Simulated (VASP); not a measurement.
GaP:

```
Ga P
1.0
     0.00000    2.72540    2.72540
     2.72540    0.00000    2.72540
     2.72540    2.72540    0.00000
Ga P
1 1
Direct
  0.00000 0.00000 0.00000
  0.25000 0.25000 0.25000
```

Base run:

- Program: VASP 6.6.1
- Functional: PBE
- Potentials or basis: VASP PAW PBE potentials, release 64 (Ga_d, P)
- Cutoff: 500 eV
- k mesh: 8 × 8 × 8
- Occupations: gaussian, width 0.01 eV
- Spin: no spin polarisation

Its results: band gap on the k mesh 1.64 eV (least direct gap 1.82 eV); pressure 2.4 GPa.

**Question.** The run is repeated on the same cell with these changes: k mesh from 8 × 8 × 8 to 4 × 4 × 4. What comes out?

**Answer.** Band gap on the k mesh 1.63 eV (least direct gap 1.82 eV); pressure 2.8 GPa.

Caveats: some runs use coarse meshes.

A k mesh can miss the band edges.

Time and hardware: of two timed runs behind this (PBE single point; inputs of 2 atoms), the shorter needed 9.2 s of wall time and the longer 14 s, on one MPI rank of Intel Xeon 8481C. The hosts were shared with other jobs.
